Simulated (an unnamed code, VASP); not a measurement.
Bi2Te3 in VASP and in the unnamed code

```
Bi Te
1.0
     2.19300    1.26613   10.16567
    -2.19300    1.26613   10.16567
     0.00000   -2.53226   10.16567
Bi Te
2 3
Cartesian
  0.0000 0.0000 12.1988
  -0.0500 0.0000 18.2982
  0.0000 0.0000 0.0000
  0.0000 0.0000 6.3891
  0.0000 0.0000 24.1079
```

Alike in both runs: task single point; functional PBE; k mesh 6 × 6 × 6; occupations fermi-dirac, width 0.01 eV; no spin polarisation.

```csv
,VASP,unnamed code
version,VASP 6.6.1,unnamed code
potentials or method,"VASP PAW PBE potentials, release 64 (Bi_d, Te), cutoff 520 eV","plane waves, PAW"
valence electrons in the cell,48,78
```

```tsv
	VASP	unnamed code	unnamed code less VASP
rms of the force components (eV/Å)	0.048	0.049	+0.0012
```

Atom by atom the forces differ by 0.006 eV/Å (rms over components). VASP's potentials hold 48 valence electrons a cell and the unnamed code's 78, so a difference there can come from the potentials and not from the codes.

Spin-orbit coupling is off throughout.
